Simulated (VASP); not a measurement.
# SiC3 (Pm-3m) in VASP: single point with PBE

Aim: the single point of SiC3 with PBE.

Everything below comes from runs of VASP 6.6.1. Logs are shortened: lines on timing, memory, paths and dates and some standing lists are left out, and cuts for length are marked.

## Step 1: The cell of the first run

The structure is cubic, space group Pm-3m (No. 221). Conventional cell: a = 3.725 Å, b = 3.725 Å, c = 3.725 Å, α = 90.00°, β = 90.00°, γ = 90.00°. Si (site symmetry m-3m) has 6 C at 1.86 Å within 2.5 Å. C (site symmetry 4/mmm) has 2 Si at 1.86 Å within 2.5 Å.

The cell was generated, and may not be a known phase.

## Step 2: Single point, PBE

The input, INCAR:

```
ALGO = Normal
EDIFF = 1E-6
ENCUT = 600
GGA = PE
GGA_COMPAT = F
ISIF = 2
ISMEAR = 0
LASPH = T
LCHARG = F
LREAL = F
LWAVE = F
NBANDS = 26
NELM = 120
PREC = Accurate
SIGMA = 0.2
```

The input, KPOINTS:

```
k-points
0
Gamma
  4 4 4
```

The input, POSCAR:

```
SiC3
1.0
    0.0000000000      3.7251351746      3.7251351746
    3.7251351746      0.0000000000      3.7251351746
    3.7251351746      3.7251351746      0.0000000000
Si C
2 6
Direct
    0.5000000000      0.5000000000      0.5000000000
    0.0000000000      0.0000000000      0.0000000000
    0.7500013150      0.2499986850      0.7500013150
    0.2499986850      0.2499986850      0.7500013150
    0.2499986850      0.7500013150      0.2499986850
    0.2499986850      0.7500013150      0.7500013150
    0.7500013150      0.2499986850      0.2499986850
    0.7500013150      0.7500013150      0.2499986850
```

Potentials or basis: VASP PAW PBE potentials, release 64 (Si, C).

Command:

```console
$ cat potpaw_PBE.64/Si/POTCAR potpaw_PBE.64/C/POTCAR > POTCAR
$ mpirun -np 1 vasp_std > vasp.out
```

OUTCAR:

```text
EDIFF = 1E-6
   ENCUT = 600
   GGA = PE
   ISIF = 2
   ISMEAR = 0
   LASPH = T
   LREAL = F
   NELM = 120
   PREC = Accurate

 ion  position               nearest neighbor table
   1  0.500  0.500  0.500-   3 1.86   4 1.86   5 1.86   6 1.86   7 1.86   8 1.86
   2  0.000  0.000  0.000-   3 1.86   4 1.86   5 1.86   6 1.86   7 1.86   8 1.86
   3  0.750  0.250  0.750-   2 1.86   1 1.86
   4  0.250  0.250  0.750-   2 1.86   1 1.86
   5  0.250  0.750  0.250-   2 1.86   1 1.86
   6  0.250  0.750  0.750-   2 1.86   1 1.86
   7  0.750  0.250  0.250-   2 1.86   1 1.86
   8  0.750  0.750  0.250-   2 1.86   1 1.86

  LATTYP: Found a face centered cubic cell.
 ALAT       =     7.4502703492

  Lattice vectors:

 A1 = (   0.0000000000,   3.7251351746,   3.7251351746)
 A2 = (   3.7251351746,   0.0000000000,   3.7251351746)
 A3 = (   3.7251351746,   3.7251351746,   0.0000000000)

Analysis of symmetry for initial positions (statically):
=====================================================================
 Subroutine PRICEL returns following result:

  LATTYP: Found a simple cubic cell.
 ALAT       =     3.7251351746

  Lattice vectors:

 A1 = (  -3.7251351746,   0.0000000000,   0.0000000000)
 A2 = (   0.0000000000,   0.0000000000,   3.7251351746)
 A3 = (   0.0000000000,   3.7251351746,   0.0000000000)

   2 primitive cells build up your supercell.

 Routine SETGRP: Setting up the symmetry group for a
 face centered cubic supercell.

 Subroutine GETGRP returns: Found 48 space group operations
 (whereof 48 operations were pure point group operations)
 out of a pool of 48 trial point group operations.

The static configuration has the point symmetry O_h .

Analysis of symmetry for dynamics (positions and initial velocities):
=====================================================================
 Subroutine PRICEL returns following result:

  LATTYP: Found a simple cubic cell.
 ALAT       =     3.7251351746

  Lattice vectors:

 A1 = (  -3.7251351746,   0.0000000000,   0.0000000000)
 A2 = (   0.0000000000,   0.0000000000,   3.7251351746)
 A3 = (   0.0000000000,   3.7251351746,   0.0000000000)

   2 primitive cells build up your supercell.

 Routine SETGRP: Setting up the symmetry group for a
 face centered cubic supercell.

[... 90 lines left out ...]
   NELM   =    120;   NELMIN=  2; NELMDL= -5     # of ELM steps
   EDIFF  = 0.1E-05   stopping-criterion for ELM
   LREAL  =      F    real-space projection
   EDIFFG = 0.1E-04   stopping-criterion for IOM
   NSW    =      0    number of steps for IOM
   IBRION =     -1    ionic relax: 0-MD 1-quasi-New 2-CG
   NFREE  =      0    steps in history (QN), initial steepest desc. (CG)
   ISIF   =      2    stress and relaxation
   ISYM   =      2    0-nonsym 1-usesym 2-fastsym
   POTIM  = 0.5000    time-step for ionic-motion
   TEBEG  =    0.0;   TEEND  =   0.0 temperature during run
   PSTRESS=    0.0 pullay stress
   NELECT =      32.0000    total number of electrons
   NUPDOWN=      -1.0000    fix difference up-down
   EMIN   =  10.00;   EMAX   =-10.00  energy-range for DOS
   EFERMI =   0.00;   METHOD = LEGACY
   ISMEAR =     0;   SIGMA  =   0.20  broadening in eV -4-tet -1-fermi 0-gaus
   EFERMI_NEDOS =   21; number of points for ismear=-14 and -15
   IALGO  =     38    algorithm
   IMIX   =      4    mixing-type and parameters
     AMIX     =   0.40;   BMIX     =  1.00
     AMIX_MAG =   1.60;   BMIX_MAG =  1.00
  volume/ion in A,a.u.               =      12.92        87.21
  Fermi-wavevector in a.u.,A,eV,Ry     =   1.107404  2.092690 16.685421  1.226344
  Thomas-Fermi vector in A             =   2.243918
   LORBIT       =      0    0 simple, 1 ext, 2 COOP (PROOUT), +10 PAW based schemes
   GGA     = PE    functional components
   LHFCALC =     F    Hartree Fock is set to
   AEXX    =    0.0000 exact exchange contribution
   IVDW    =     0    specifies the selected vdW correction
   LEPSILON=     F    determine dielectric tensor
   LRPA    =     F    only Hartree local field effects (RPA)
 non-spin polarized calculation
 Gauss-broadening in eV      SIGMA  =   0.20
  energy-cutoff  :      600.00
  volume of cell :      103.38
 maximum number of plane-waves:      3479
   NGX = 21   NGY = 21   NGZ = 21

 number of electron      31.9999999 magnetization

 Free energy of the ion-electron system (eV)
  ---------------------------------------------------
  ext. energy  EPLUGINS =         0.00000000
  ---------------------------------------------------
  free energy    TOTEN  =       -44.69176393 eV

  energy without entropy =      -44.63595278  energy(sigma->0) =      -44.66385835

 E-fermi :   3.0750     XC(G=0):  -9.6132

 val. band max:        3.0745621034   @ k =   0.5000   0.5000   0.0000
 cond. band min:       3.3094252735   @ k =   0.5000   0.5000   0.0000
 fundamental gap:      0.2348631701
 Fermi energy:         3.0750334561

 k-point     1 :       0.0000    0.0000    0.0000
  band No.  band energies     occupation
      1     -11.4971      2.00000
      2      -7.0862      2.00000
      3      -6.9428      2.00000
      4      -6.9428      2.00000
      5      -6.9428      2.00000
      6      -4.4406      2.00000
[... 221 lines left out ...]
     25      12.4611      0.00000
     26      12.4614      0.00000

------------------------ aborting loop because EDIFF is reached ----------------------------------------

  FORCE on cell =-STRESS in cart. coord.  units (eV):
  Direction    XX          YY          ZZ          XY          YZ          ZX
  --------------------------------------------------------------------------------------
  -------------------------------------------------------------------------------------
  Total       -0.5495030     -0.5495030     -0.5495030      0.0000000      0.0000000      0.0000000
  in kB       -8.5157814     -8.5157814     -8.5157814      0.0000000      0.0000000      0.0000000
  external PRESSURE =      -8.5157814 kB  Pullay stress =       0.0000000 kB

 VOLUME and BASIS-vectors are now :
 -----------------------------------------------------------------------------
  energy-cutoff  :      600.00
  volume of cell :      103.38
      direct lattice vectors                 reciprocal lattice vectors
     0.000000000  3.725135175  3.725135175    -0.134223317  0.134223317  0.134223317
     3.725135175  0.000000000  3.725135175     0.134223317 -0.134223317  0.134223317
     3.725135175  3.725135175  0.000000000     0.134223317  0.134223317 -0.134223317

 POSITION                                       TOTAL-FORCE (eV/Angst)
 -----------------------------------------------------------------------------------
      3.72514      3.72514      3.72514        -0.000000     -0.000000     -0.000000
      0.00000      0.00000      0.00000        -0.000000     -0.000000     -0.000000
      3.72514      5.58771      3.72514        -0.000000      0.000000     -0.000000
      3.72514      3.72514      1.86256        -0.000000     -0.000000     -0.000000
      3.72514      1.86256      3.72514        -0.000000     -0.000000     -0.000000
      5.58771      3.72514      3.72514         0.000000     -0.000000     -0.000000
      1.86256      3.72514      3.72514         0.000000     -0.000000     -0.000000
      3.72514      3.72514      5.58771        -0.000000     -0.000000      0.000000
 -----------------------------------------------------------------------------------
    total drift:                               -0.000000     -0.000000      0.000000

  FREE ENERGIE OF THE ION-ELECTRON SYSTEM (eV)
  ---------------------------------------------------
  free  energy   TOTEN  =       -44.6917639332 eV

  energy  without entropy=      -44.6359527759  energy(sigma->0) =      -44.66385835
```

Wall time 34 s (1 thread of Intel Xeon 8481C, shared host); peak memory 0.25 GiB.

What came out:

| Property | Result |
| --- | --- |
| Free energy | -44.6918 eV |
| Pressure | -0.9 GPa |
| Band gap on the k mesh | zero (bands 16 and 17 overlap by 2.78 eV) |

Levels at points of the mesh, in eV from the Fermi level:
```csv
k point,band 13,band 14,band 15,band 16,band 17,band 18,band 19,band 20
"(0.00, 0.00, 0.00)",-3.26,0.46,0.46,1.72,1.72,1.72,2.26,2.26
"(0.50, 0.00, 0.00)",-1.17,-1.17,-1.06,-1.06,-1.06,-1.06,2.71,2.71
"(0.50, 0.50, 0.00)",-0.18,-0.18,0.00,0.00,0.23,0.41,0.66,0.66
```

Caveat: the k points lie up to 0.37 Å⁻¹ apart, too coarse for converged energies and pressures of a metal.

The gap in the log of VASP goes by the Fermi energy; the results here count the filled bands.